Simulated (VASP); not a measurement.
**CsZn4As3: single point with PBE**

Crystal: CsZn4As3.

```
Cs Zn As
1.0
     4.25275   -0.04635    0.08409
    -0.04635    4.34761    0.10903
     0.21270    0.27581   10.09395
Cs Zn As
1 4 3
Direct
  0.97625 0.98743 0.51590
  0.03897 0.53531 0.15382
  0.51533 0.98816 0.16034
  0.51834 0.00893 0.84316
  0.46202 0.45224 0.26939
  0.00617 0.51127 0.82680
  0.50260 0.49449 0.68725
  0.01012 0.99590 0.99011
```

```json
{
 "Program": "VASP 6.6.1",
 "Task": "single point",
 "Functional": "PBE",
 "Potentials or basis": "VASP PAW PBE potentials, release 64 (Cs_sv, Zn, As)",
 "Cutoff": "400 eV",
 "k mesh": "4 × 3 × 2",
 "Occupations": "fermi-dirac, width 0.05 eV",
 "Spin": "no spin polarisation"
}
```

- Pressure: 5.4 GPa
- Largest force: 2.182 eV/Å
- Band gap on the k mesh: zero (bands 36 and 37 overlap by 0.29 eV)

Forces on the atoms (eV/Å):
```
Cs   0.292  0.195 -0.609
Zn  -1.881 -0.219 -0.355
Zn   0.175 -0.405  0.032
Zn  -0.014 -0.176 -0.403
Zn   1.781  0.328  1.218
As  -0.130  0.156 -0.012
As  -0.151 -0.074  0.044
As  -0.071  0.197  0.086
```

Stress tensor (GPa, compression positive):
```
 6.69 -0.22  1.01
-0.22  3.81 -1.46
 1.01 -1.46  5.55
```

Levels at points of the mesh, in eV from the Fermi level:
```csv
k point,band 34,band 35,band 36,band 37,band 38,band 39
"(0.00, 0.00, 0.00)",-1.75,-1.49,0.12,0.33,0.81,1.25
"(0.50, 0.00, 0.00)",-2.01,-1.13,-0.06,0.33,0.86,1.26
"(0.00, 0.00, 0.50)",-1.68,-1.35,-0.74,0.21,0.63,1.05
"(0.50, 0.00, 0.50)",-1.99,-0.97,-0.17,0.38,1.22,1.43
```

Run time: 74 s on 1 thread of Intel(R) Xeon(R) Processor (Emerald Rapids), with other jobs on the host, peak memory 0.26 GiB.

Caveat: the k points lie up to 0.48 Å⁻¹ apart; semilocal functionals underestimate gaps, and a narrow one can read as zero; spin-orbit coupling is left out, which moves the levels of the heavy elements; forces of over 1 eV/Å act on the atoms, so gaps and moduli don't describe the material at rest.
